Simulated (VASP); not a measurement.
# Cr (P6/mmm) in VASP: further runs

The runs below take Cr through single point, with r2SCAN.

Everything below comes from runs of VASP 6.6.1. Logs are shortened: lines on timing, memory, paths and dates and some standing lists are left out, and cuts for length are marked.

## Step 1: The cell of the first run

The structure is hexagonal, space group P6/mmm (No. 191). The conventional cell has a = 4.030 Å, b = 4.030 Å, c = 2.175 Å, α = 90.00°, β = 90.00°, γ = 120.00°. Cr (site symmetry 6/mmm) has 14 Cr at 2.17 to 2.57 Å within 2.9 Å. Within 2.9 Å of Cr (site symmetry -6m2) lie 11 Cr at 2.17 to 2.57 Å.

This isn't the form of Cr at room conditions, which is bcc.

## Step 2: Single point, r2SCAN (10.20 Å³/atom)

The input, POSCAR:

```
Cr
1.0
    4.0301982455      0.0000000000      0.0000000000
   -2.0150991227      3.4902540629      0.0000000000
    0.0000000000      0.0000000000      2.1745769650
Cr
3
Direct
    0.0000000000      1.0000000000      0.0000000000
    0.3333333333      0.6666666667      0.5000000000
    0.6666666667      0.3333333333      0.5000000000
```

The input, INCAR.step1:

```
SYSTEM = Cr
PREC = Accurate ; ENCUT = 770
ISMEAR = -1 ; SIGMA = 0.1
LREAL = .FALSE. ; LASPH = .TRUE.
NELM = 120 ; NBANDS = 28
GGA = PE ; ALGO = Normal
EDIFF = 1E-5 ; LWAVE = .TRUE.
LCHARG = .FALSE. ; GGA_COMPAT = .FALSE.
```

The input, INCAR.step2:

```
SYSTEM = Cr
PREC = Accurate ; ENCUT = 770
EDIFF = 1E-6 ; ISMEAR = -1
SIGMA = 0.1 ; LREAL = .FALSE.
LASPH = .TRUE. ; NELM = 120
ALGO = Normal ; ISIF = 2
LWAVE = .FALSE. ; LCHARG = .FALSE.
METAGGA = R2SCAN ; LMIXTAU = .TRUE.
NBANDS = 28 ; ISTART = 1
GGA_COMPAT = .FALSE.
```

The input, KPOINTS:

```
Automatic mesh
0
G
  10 10 15
  0 0 0
```

Potentials or basis: VASP PAW PBE potentials, release 64 (Cr_sv).

The run is started by

```bash
cat potpaw_PBE.64/Cr_sv/POTCAR > POTCAR
cp INCAR.step1 INCAR
mpirun -np 1 vasp_std > vasp.out
cp INCAR.step2 INCAR
mpirun -np 1 vasp_std > vasp.out
```

OUTCAR:

```text
SYSTEM = Cr
   PREC = Accurate
   ENCUT = 770
   EDIFF = 1E-6
   ISMEAR = -1
   LREAL = .FALSE.
   LASPH = .TRUE.
   NELM = 120
   ISIF = 2
   METAGGA = R2SCAN
   ISTART = 1

 ion  position               nearest neighbor table
   1  0.000  0.000  0.000-   2 2.57   3 2.57   2 2.57   3 2.57   2 2.57   2 2.57   3 2.57   3 2.57
                             3 2.57   3 2.57   2 2.57   2 2.57
   2  0.333  0.667  0.500-   3 2.33   3 2.33   3 2.33   1 2.57   1 2.57   1 2.57   1 2.57   1 2.57
                             1 2.57
   3  0.667  0.333  0.500-   2 2.33   2 2.33   2 2.33   1 2.57   1 2.57   1 2.57   1 2.57   1 2.57
                             1 2.57

  LATTYP: Found a hexagonal cell.
 ALAT       =     4.0301982455
 C/A-ratio  =     0.5395707190

  Lattice vectors:

 A1 = (   4.0301982455,   0.0000000000,   0.0000000000)
 A2 = (  -2.0150991227,   3.4902540629,   0.0000000000)
 A3 = (   0.0000000000,   0.0000000000,   2.1745769650)

Analysis of symmetry for initial positions (statically):
=====================================================================
 Subroutine PRICEL returns:
 Original cell was already a primitive cell.

 Routine SETGRP: Setting up the symmetry group for a
 hexagonal supercell.

 Subroutine GETGRP returns: Found 24 space group operations
 (whereof 24 operations were pure point group operations)
 out of a pool of 24 trial point group operations.

The static configuration has the point symmetry D_6h.

Analysis of symmetry for dynamics (positions and initial velocities):
=====================================================================
 Subroutine PRICEL returns:
 Original cell was already a primitive cell.

 Routine SETGRP: Setting up the symmetry group for a
 hexagonal supercell.

 Subroutine GETGRP returns: Found 24 space group operations
 (whereof 24 operations were pure point group operations)
 out of a pool of 24 trial point group operations.

The dynamic configuration has the point symmetry D_6h.

 Subroutine INISYM returns: Found 24 space group operations
 (whereof 24 operations are pure point group operations),
 and found     1 'primitive' translations

----------------------------------------------------------------------------------------

                                     Primitive cell

  volume of cell :      30.5885

  direct lattice vectors                    reciprocal lattice vectors
     4.030198246  0.000000000  0.000000000     0.248126752  0.143256047  0.000000000
    -2.015099123  3.490254063  0.000000000     0.000000000  0.286512094  0.000000000
     0.000000000  0.000000000  2.174576965     0.000000000  0.000000000  0.459859557

  length of vectors
     4.030198246  4.030198245  2.174576965     0.286512094  0.286512094  0.459859557

  position of ions in fractional coordinates (direct lattice)
     0.000000000  0.000000000  0.000000000
     0.333333333  0.666666667  0.500000000
     0.666666667  0.333333333  0.500000000

  ion indices of the primitive-cell ions
   primitive index   ion index
                 1           1
                 2           2
                 3           3

----------------------------------------------------------------------------------------

 KPOINTS: Automatic mesh

Automatic generation of k-mesh.
 Grid dimensions read from file:
 generate k-points for:   10   10   15

 Generating k-lattice:

  Cartesian coordinates                     Fractional coordinates (reciprocal lattice)
     0.024812675  0.014325605  0.000000000     0.100000000  0.000000000  0.000000000
     0.000000000  0.028651209  0.000000000     0.000000000  0.100000000  0.000000000
     0.000000000  0.000000000  0.030657304     0.000000000  0.000000000  0.066666667

  Length of vectors
     0.028651209  0.028651209  0.030657304

  Shift w.r.t. Gamma in fractional coordinates (k-lattice)
     0.000000000  0.000000000  0.000000000

 Subroutine IBZKPT returns following result:
 ===========================================

 Found    112 irreducible k-points:

 Following reciprocal coordinates:
            Coordinates               Weight
  0.000000  0.000000  0.000000      1.000000
  0.100000  0.000000  0.000000      6.000000
  0.200000  0.000000  0.000000      6.000000
  0.300000 -0.000000  0.000000      6.000000
  0.400000 -0.000000  0.000000      6.000000
  0.500000 -0.000000  0.000000      3.000000
[... 16 lines left out ...]
  0.300000  0.100000  0.066667     24.000000
  0.400000  0.100000  0.066667     24.000000
 [... further k-points ...]
   k-points           NKPTS =    112   k-points in BZ     NKDIM =    112   number of bands    NBANDS=     28
   number of dos      NEDOS =    301   number of ions     NIONS =      3
   total plane-waves  NPLWV =  25920
   dimension x,y,z NGX =    36 NGY =   36 NGZ =   20
   dimension x,y,z NGXF=    72 NGYF=   72 NGZF=   40
   ions per type =               3
   NGX,Y,Z   is equivalent  to a cutoff of  14.85, 14.85, 15.29 a.u.
   NGXF,Y,Z  is equivalent  to a cutoff of  29.70, 29.70, 30.58 a.u.
 SYSTEM =  Cr
   PREC   = accura    normal or accurate (medium, high low for compatibility)
   ISTART =      1    job   : 0-new  1-cont  2-samecut
   ICHARG =      0    charge: 1-file 2-atom 10-const
   ISPIN  =      1    spin polarized calculation?
   LNONCOLLINEAR =      F non collinear calculations
   LSORBIT =      F    spin-orbit coupling
   LASPH  =      T    aspherical Exc in radial PAW
   ENCUT  =  770.0 eV  56.59 Ry    7.52 a.u.   9.12  9.12  4.92*2*pi/ulx,y,z
   NELM   =    120;   NELMIN=  2; NELMDL=  0     # of ELM steps
   EDIFF  = 0.1E-05   stopping-criterion for ELM
   LREAL  =      F    real-space projection
   EDIFFG = 0.1E-04   stopping-criterion for IOM
   NSW    =      0    number of steps for IOM
   IBRION =     -1    ionic relax: 0-MD 1-quasi-New 2-CG
   NFREE  =      0    steps in history (QN), initial steepest desc. (CG)
   ISIF   =      2    stress and relaxation
   ISYM   =      2    0-nonsym 1-usesym 2-fastsym
   POTIM  = 0.5000    time-step for ionic-motion
   TEBEG  =    0.0;   TEEND  =   0.0 temperature during run
   PSTRESS=    0.0 pullay stress
   NELECT =      42.0000    total number of electrons
   NUPDOWN=      -1.0000    fix difference up-down
   EMIN   =  10.00;   EMAX   =-10.00  energy-range for DOS
   EFERMI =   0.00;   METHOD = LEGACY
   ISMEAR =    -1;   SIGMA  =   0.10  broadening in eV -4-tet -1-fermi 0-gaus
   EFERMI_NEDOS =   21; number of points for ismear=-14 and -15
   IALGO  =     38    algorithm
   IMIX   =      4    mixing-type and parameters
     AMIX     =   0.40;   BMIX     =  1.00
     AMIX_MAG =   1.60;   BMIX_MAG =  1.00
  volume/ion in A,a.u.               =      10.20        68.81
  Fermi-wavevector in a.u.,A,eV,Ry     =   1.819583  3.438513 45.047284  3.310882
  Thomas-Fermi vector in A             =   2.876337
   LORBIT       =      0    0 simple, 1 ext, 2 COOP (PROOUT), +10 PAW based schemes
   METAGGA = R2SCAN    functional components
   LHFCALC =     F    Hartree Fock is set to
   AEXX    =    0.0000 exact exchange contribution
   IVDW    =     0    specifies the selected vdW correction
   LEPSILON=     F    determine dielectric tensor
   LRPA    =     F    only Hartree local field effects (RPA)
 non-spin polarized calculation
  energy-cutoff  :      770.00
  volume of cell :       30.59
 maximum number of plane-waves:      1515
   NGX = 19   NGY = 19   NGZ =  9

 number of electron      42.0000020 magnetization

 Free energy of the ion-electron system (eV)
  ---------------------------------------------------
  ext. energy  EPLUGINS =         0.00000000
  ---------------------------------------------------
  free energy    TOTEN  =       -43.01972206 eV

  energy without entropy =      -42.88797679  energy(sigma->0) =      -42.95384942

 E-fermi :  16.1167     XC(G=0): -15.7220

 val. band max:       16.1159143213   @ k =   0.1000   0.0000   0.2667
 cond. band min:      16.1198123977   @ k =   0.3000   0.2000   0.3333
 fundamental gap:      0.0038980764
 Fermi energy:        16.1167487870

 k-point     1 :       0.0000    0.0000    0.0000
  band No.  band energies     occupation
      1     -58.6068      2.00000
      2     -58.3518      2.00000
      3     -58.2164      2.00000
      4     -28.8324      2.00000
      5     -28.8324      2.00000
      6     -28.7307      2.00000
[... 20 lines left out ...]
     27      19.5741      0.00000
     28      19.5741      0.00000

 k-point     2 :       0.1000    0.0000    0.0000
  band No.  band energies     occupation
      1     -58.5984      2.00000
      2     -58.3545      2.00000
      3     -58.2224      2.00000
      4     -28.9152      2.00000
      5     -28.8951      2.00000
      6     -28.6400      2.00000
[... 20 lines left out ...]
     27      19.4802      0.00000
     28      19.5579      0.00000

 k-point     3 :       0.2000    0.0000    0.0000
  band No.  band energies     occupation
      1     -58.5745      2.00000
      2     -58.3623      2.00000
      3     -58.2394      2.00000
      4     -29.0179      2.00000
      5     -28.9335      2.00000
      6     -28.5144      2.00000
[... 20 lines left out ...]
     27      19.2218      0.00000
     28      19.5086      0.00000

 k-point     4 :       0.3000   -0.0000    0.0000
  band No.  band energies     occupation
      1     -58.5396      2.00000
      2     -58.3740      2.00000
      3     -58.2637      2.00000
      4     -29.0991      2.00000
      5     -28.9039      2.00000
      6     -28.3975      2.00000
[... 578 lines left out ...]
     27      18.8005      0.00000
     28      19.2982      0.00000

 k-point    23 :       0.3000    0.1000    0.0667
  band No.  band energies     occupation
      1     -58.5007      2.00000
      2     -58.3667      2.00000
      3     -58.2668      2.00000
      4     -29.0862      2.00000
      5     -28.8769      2.00000
      6     -28.4179      2.00000
[... 20 lines left out ...]
     27      18.8676      0.00000
     28      19.1734      0.00000

 k-point    24 :       0.4000    0.1000    0.0667
  band No.  band energies     occupation
      1     -58.4714      2.00000
      2     -58.3772      2.00000
      3     -58.2862      2.00000
      4     -29.1176      2.00000
      5     -28.7520      2.00000
      6     -28.5806      2.00000
[... 20 lines left out ...]
     27      19.0149      0.00000
     28      19.1078      0.00000

 [... further k-points ...]

------------------------ aborting loop because EDIFF is reached ----------------------------------------

  FORCE on cell =-STRESS in cart. coord.  units (eV):
  Direction    XX          YY          ZZ          XY          YZ          ZX
  --------------------------------------------------------------------------------------
  -------------------------------------------------------------------------------------
  Total        7.7097817      7.7097817      8.3298061      0.0000000      0.0000000     -0.0000000
  in kB      403.8261399    403.8261399    436.3020353      0.0000000      0.0000000     -0.0000000
  external PRESSURE =     414.6514383 kB  Pullay stress =       0.0000000 kB

 VOLUME and BASIS-vectors are now :
 -----------------------------------------------------------------------------
  energy-cutoff  :      770.00
  volume of cell :       30.59
      direct lattice vectors                 reciprocal lattice vectors
     4.030198246  0.000000000  0.000000000     0.248126752  0.143256047  0.000000000
    -2.015099123  3.490254063  0.000000000     0.000000000  0.286512094  0.000000000
     0.000000000  0.000000000  2.174576965     0.000000000  0.000000000  0.459859557

 POSITION                                       TOTAL-FORCE (eV/Angst)
 -----------------------------------------------------------------------------------
      0.00000      0.00000      0.00000        -0.000000      0.000000      0.000000
     -0.00000      2.32684      1.08729        -0.000000      0.000000     -0.000000
      2.01510      1.16342      1.08729         0.000000      0.000000      0.000000
 -----------------------------------------------------------------------------------
    total drift:                                0.000000      0.000000     -0.000000

  FREE ENERGIE OF THE ION-ELECTRON SYSTEM (eV)
  ---------------------------------------------------
  free  energy   TOTEN  =       -43.0197220570 eV

  energy  without entropy=      -42.8879767925  energy(sigma->0) =      -42.95384942
```

It took 7.9 min on 1 thread of Intel Xeon Platinum 8259CL at 2.50GHz (Skylake/Cascade Lake), shared host; peak memory 0.26 GiB.

What came out:

| Item | Value |
| --- | --- |
| Free energy | -43.0197 eV |
| Pressure | 41.5 GPa |
| Band gap on the k mesh | zero (bands 21 and 22 overlap by 0.98 eV) |

Stress tensor (GPa, compression positive):
```
40.38  0.00  0.00
 0.00 40.38  0.00
 0.00  0.00 43.63
```

Levels at points of the mesh, in eV from the Fermi level:
```csv
k point,band 18,band 19,band 20,band 21,band 22,band 23,band 24,band 25
"(0.00, 0.00, 0.00)",-2.64,-2.64,-2.42,-0.46,-0.46,1.75,1.75,1.82
"(0.50, 0.00, 0.00)",-2.60,-2.38,-2.16,0.52,1.03,1.73,1.92,2.00
```

Caveat: the cell stands under pressure; the PAW data sets were made with another functional, which shifts forces and pressure a little; the run has no spin polarisation. Spin polarisation is off, so any magnetic state and its effect on volume and gap are missing.

## Step 3: Single point, r2SCAN (11.12 Å³/atom)

This run uses another cell than the first one, of 11.12 Å³/atom.

The input, POSCAR:

```
Cr
1.0
    4.1488009281      0.0000000000      0.0000000000
   -2.0744004640      3.5929669990      0.0000000000
    0.0000000000      0.0000000000      2.2385714997
Cr
3
Direct
    0.0000000000      1.0000000000      0.0000000000
    0.3333333333      0.6666666667      0.5000000000
    0.6666666667      0.3333333333      0.5000000000
```

The input, INCAR.step1:

```
SYSTEM = Cr
ALGO = Normal ; EDIFF = 1E-5
ENCUT = 770 ; GGA = PE
GGA_COMPAT = .FALSE. ; ISMEAR = -1
LASPH = .TRUE. ; LCHARG = .FALSE.
LREAL = .FALSE. ; LWAVE = .TRUE.
NBANDS = 28 ; NELM = 120
PREC = Accurate ; SIGMA = 0.1
```

The input, INCAR.step2:

```
SYSTEM = Cr
ALGO = Normal ; EDIFF = 1E-6
ENCUT = 770 ; GGA_COMPAT = .FALSE.
ISIF = 2 ; ISMEAR = -1
ISTART = 1 ; LASPH = .TRUE.
LCHARG = .FALSE. ; LMIXTAU = .TRUE.
LREAL = .FALSE. ; LWAVE = .FALSE.
METAGGA = R2SCAN ; NBANDS = 28
NELM = 120 ; PREC = Accurate
SIGMA = 0.1
```

The input, KPOINTS:

```
k-points
0
G
  10 10 15
  0 0 0
```

Potentials or basis: VASP PAW PBE potentials, release 64 (Cr_sv).

The run is started by

```bash
cat potpaw_PBE.64/Cr_sv/POTCAR > POTCAR
cp INCAR.step1 INCAR
mpirun -np 1 vasp_std > vasp.out
cp INCAR.step2 INCAR
mpirun -np 1 vasp_std > vasp.out
```

Run time: 11 min. Hardware: 1 thread of AMD EPYC 7R13 (Zen 3), shared host; peak memory 0.24 GiB.

Results (log left out):

```yaml
Free_energy: -43.4550 eV
Pressure: 10.6 GPa
Band_gap_on_the_k_mesh: zero (bands 21 and 22 overlap by 0.64 eV)
```

Stress tensor (GPa, compression positive):
```
10.11  0.00  0.00
 0.00 10.11  0.00
 0.00  0.00 11.66
```

Levels at points of the mesh, in eV from the Fermi level:
| k point | band 19 | band 20 | band 21 | band 22 | band 23 | band 24 |
| --- | --- | --- | --- | --- | --- | --- |
| (0.00, 0.00, 0.00) | -2.44 | -2.19 | -0.37 | -0.37 | 1.61 | 1.61 |
| (0.50, 0.00, 0.00) | -2.16 | -1.88 | 0.27 | 0.98 | 1.53 | 1.76 |

Caveat: the cell stands under pressure; the PAW data sets were made with another functional, which shifts forces and pressure a little; the run has no spin polarisation. Spin polarisation is off, so any magnetic state and its effect on volume and gap are missing.
